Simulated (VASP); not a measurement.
Here is a VASP 6.6.1 calculation.

INCAR

```
SYSTEM = WS2
ALGO = Normal ; DIPOL = 0.5 0.5 0.500
EDIFF = 1E-6 ; ENCUT = 520
GGA = PE ; IDIPOL = 3
ISIF = 2 ; ISMEAR = 0
IVDW = 12 ; LASPH = .TRUE.
LCHARG = .TRUE. ; LDIPOL = .TRUE.
LELF = .TRUE. ; LREAL = .FALSE.
LVACPOTAV = .TRUE. ; LVHAR = .TRUE.
LWAVE = .FALSE. ; NBANDS = 64
NELM = 100 ; PREC = Accurate
SIGMA = 0.1
```

Contents of KPOINTS:

```
k-points
0
G
  6 6 1
  0 0 0
```

Contents of POSCAR:

```
WS2
1.0
    3.1537892982      0.0000000000      0.0000000000
   -1.5768946491      2.7312616505      0.0000000000
    0.0000000000      0.0000000000     68.7295150214
S W
8 4
Direct
    0.3333333333      0.6666666667      0.3445736340
    0.3333333333      0.6666666667      0.3904028478
    0.6666666667      0.3333333333      0.4329148068
    0.6666666667      0.3333333333      0.4787440205
    0.3333333333      0.6666666667      0.5212559795
    0.3333333333      0.6666666667      0.5670851932
    0.6666666667      0.3333333333      0.6095971522
    0.6666666667      0.3333333333      0.6554263660
    0.6666666667      0.3333333333      0.3674882409
    0.3333333333      0.6666666667      0.4558294136
    0.6666666667      0.3333333333      0.5441705864
    0.3333333333      0.6666666667      0.6325117591
```

Potentials or basis: VASP PAW PBE potentials, release 64 (S, W_sv).

The run is started by

```sh
$ cat potpaw_PBE.64/S/POTCAR potpaw_PBE.64/W_sv/POTCAR > POTCAR
$ mpirun -np 1 vasp_std > vasp.out
```

Problem. Estimate the largest force.

Solution. 0.056 eV/Å.

Problem. Estimate the band gap on the k mesh.

Solution. 1.06 eV (least direct gap 1.86 eV).

Problem. Predict the dispersion energy per atom.

Solution. -0.403 eV.

Problem. Predict the ionisation potential of the upper face.

Solution. 5.07 eV.

Forces on the atoms (eV/Å):
```
S    0.000  0.000 -0.056
S    0.000  0.000  0.022
S    0.000  0.000 -0.004
S    0.000  0.000  0.006
S    0.000  0.000 -0.006
S    0.000  0.000  0.004
S    0.000  0.000 -0.022
S    0.000  0.000  0.056
W    0.000  0.000  0.030
W    0.000  0.000  0.001
W    0.000  0.000 -0.001
W    0.000  0.000 -0.030
```

Caveat: the cell differs from its parent crystal (a layer taken out of the bulk); spin-orbit coupling is left out, which moves the levels of the heavy elements.

Run time: the PBE+D3(BJ) single point behind this (12 atoms in its input) took 8.3 min on one MPI rank of Intel Xeon Platinum 8175M (Skylake/Cascade Lake). The host was shared, so the time is rough.
